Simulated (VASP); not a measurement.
Runs of VASP 6.6.1 on CdS. The structure is that of space group P6_3mc (No. 186), or close to it. The cells are those of the table. 

```tsv
task	cell	k mesh	cutoff (eV)	smearing	gap on the mesh (eV)	pressure (GPa)
relaxation of cell and atoms	relaxed to 1 GPa from a = 4.073, b = 4.073, c = 6.639 Å, angles 90.0, 90.0, 120.0°, 4 atoms	6 × 6 × 4	600	gaussian 0.01 eV	(b)	1.0
relaxation of cell and atoms	relaxed to 4 GPa from a = 4.073, b = 4.073, c = 6.639 Å, angles 90.0, 90.0, 120.0°, 4 atoms	6 × 6 × 4	600	gaussian 0.01 eV	1.15	4.0
relaxation of cell and atoms	relaxed to 15 GPa from a = 4.073, b = 4.073, c = 6.639 Å, angles 90.0, 90.0, 120.0°, 4 atoms	6 × 6 × 4	500	gaussian 0.01 eV	1.34	15.0
relaxation of cell and atoms	relaxed to 7 GPa from a = 4.073, b = 4.073, c = 6.639 Å, angles 90.0, 90.0, 120.0°, 4 atoms	6 × 6 × 4	600	gaussian 0.01 eV	1.22	7.0
single point	a = 4.073, b = 4.073, c = 6.639 Å, angles 90.0, 90.0, 120.0°, 4 atoms	12 × 12 × 6	520	fermi-dirac 0.1 eV	(a)	0.6
```

Alike in all rows: level LDA; potentials or basis VASP PAW LDA potentials, release 64 (Cd, S); no spin polarisation.

Fill in the values left out.

(a) 1.06; (b) 1.07.

Caveats: the cell is relaxed towards a set pressure, so the run minimises the enthalpy, not the energy (at least some runs).

A k mesh can miss the band edges, and the runs leave out spin-orbit coupling on Cd.

Wall-clock times with 4 atoms in the input: LDA single point, 91 s; LDA cell relaxation (4 runs), 73 s to 6.6 min each. They ran on one MPI rank of Intel Xeon 6975P-C (Granite Rapids) or Intel Xeon 8481C. Launch command: `mpirun -np 1 vasp_std > vasp.out`. This isn't a like-for-like benchmark. The hosts were shared with other jobs.
